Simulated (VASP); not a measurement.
Here is a VASP 6.6.1 calculation.

INCAR

```
SYSTEM = Cu
  PREC = Accurate
  ENCUT = 520
  EDIFF = 1E-6
  ISMEAR = 0
  SIGMA = 0.1
  LREAL = .FALSE.
  LASPH = .TRUE.
  NELM = 60
  ALGO = Fast
  ISIF = 2
  LWAVE = .FALSE.
  LCHARG = .TRUE.
  GGA = PE
  LELF = .TRUE.
  LVHAR = .TRUE.
  NBANDS = 18
```

File KPOINTS:

```
regular mesh
0
G
  20 20 14
  0 0 0
```

The input POSCAR:

```
Cu
1.0
    1.8511994332      1.8511994332      0.0000000000
   -1.8511994332      1.8511994332      0.0000000000
    0.0000000000      0.0000000000      3.5265599317
Cu
2
Direct
    0.0000000000      0.0000000000      0.0000000000
    0.5000000000      0.5000000000      0.5000000000
```

Potentials or basis: VASP PAW PBE potentials, release 64 (Cu).

Launch:

```bash
$ cat potpaw_PBE.64/Cu/POTCAR > POTCAR
$ mpirun -np 1 vasp_std > vasp.out
```

Task: Predict the pressure.

Result: -0.5 GPa.

Task: Estimate the band gap on the k mesh.

Result: Zero (bands 11 and 12 overlap by 8.06 eV).

Stress tensor (GPa, compression positive):
```
-1.26  0.00  0.00
 0.00 -1.26  0.00
 0.00  0.00  0.88
```

Caveat: the cell differs from its parent crystal (biaxial strain in the a-b plane: +2.0 %, then relaxed in part).

Run time: the PBE single point behind this (2 atoms in its input) needed 4.6 min (wall time) on one MPI rank of AMD EPYC 7R43 (Zen 3). The host was shared, so the time is rough.
